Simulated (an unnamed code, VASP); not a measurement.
Two plane-wave programs on Hg

The input INCAR:

```
PREC = Accurate
ENCUT = 600
EDIFF = 1E-6
ISMEAR = 0
SIGMA = 0.02
LREAL = False
LASPH = True
NELM = 100
ALGO = Normal
ISIF = 3
LWAVE = False
LCHARG = False
GGA = PS
IBRION = 2
NSW = 100
EDIFFG = -0.01
```

Contents of KPOINTS:

```
regular mesh
0
Gamma
  4 4 4
```

POSCAR

```
Hg
1.0
    6.3589066570      0.0000000000      0.0000000000
    0.0000000000      6.3589066570      0.0000000000
    0.0000000000      0.0000000000      6.3589066570
Hg
8
Direct
    0.5000000000      0.5000000000      0.5000000000
    0.0000000000      0.0000000000      0.0000000000
    0.2500000000      0.0000000000      0.5000000000
    0.5000000000      0.2500000000      0.0000000000
    0.5000000000      0.7500000000      0.0000000000
    0.7500000000      0.0000000000      0.5000000000
    0.0000000000      0.5000000000      0.7500000000
    0.0000000000      0.5000000000      0.2500000000
```

Input for the unnamed code:

```yaml
crystal:
  lattice:
    - [6.358906657, 0.0, 0.0]
    - [0.0, 6.358906657, 0.0]
    - [0.0, 0.0, 6.358906657]
  atoms:
    - { symbol: Hg, position: [0.5, 0.5, 0.5] }
    - { symbol: Hg, position: [0.0, 0.0, 0.0] }
    - { symbol: Hg, position: [0.25, 0.0, 0.5] }
    - { symbol: Hg, position: [0.5, 0.25, 0.0] }
    - { symbol: Hg, position: [0.5, 0.75, 0.0] }
    - { symbol: Hg, position: [0.75, 0.0, 0.5] }
    - { symbol: Hg, position: [0.0, 0.5, 0.75] }
    - { symbol: Hg, position: [0.0, 0.5, 0.25] }
basis:
  ecutwfc: 420
kpoints:
  mp_grid: { grid: [4, 4, 4] }
hamiltonian:
  xc: pbesol
scf:
  occupations: { method: gaussian, width: 0.02 }
output:
  forces: true
  stress: true
  eigenvalues: true
relax:
  adjacent_minimum: "off"
  f_tol: 0.01
  max_steps: 80
  cell: { stress_tol: 0.05 }
```

Alike in both runs: task relaxation of cell and atoms; functional PBEsol; k mesh 4 × 4 × 4; occupations gaussian, width 0.02 eV; no spin polarisation.

```csv
,VASP,unnamed code
version,VASP 6.6.1,unnamed code
potentials or method,"VASP PAW PBE potentials, release 64 (Hg), cutoff 600 eV","scalar-relativistic, plane waves, PAW"
valence electrons in the cell,96,160
```

```csv
,VASP,unnamed code,unnamed code less VASP
"gap on the k mesh at the Fermi level, each at its own relaxed structure (eV)",none,none,-
relaxed volume (Å³/atom),23.58,23.34,-0.246
relaxed length of the cell vector where the two differ most in proportion (Å),5.735,5.715,-0.0200
```

VASP's potentials were made for PBE, not for PBEsol. A gap of «none» marks a metal or a gap that the smearing closes. VASP's potentials hold 96 valence electrons a cell and the unnamed code's 160, so a difference there can come from the potentials and not from the codes.

Neither program's run includes spin-orbit coupling. Noted on VASP's run: the volume moved by over 15 %.
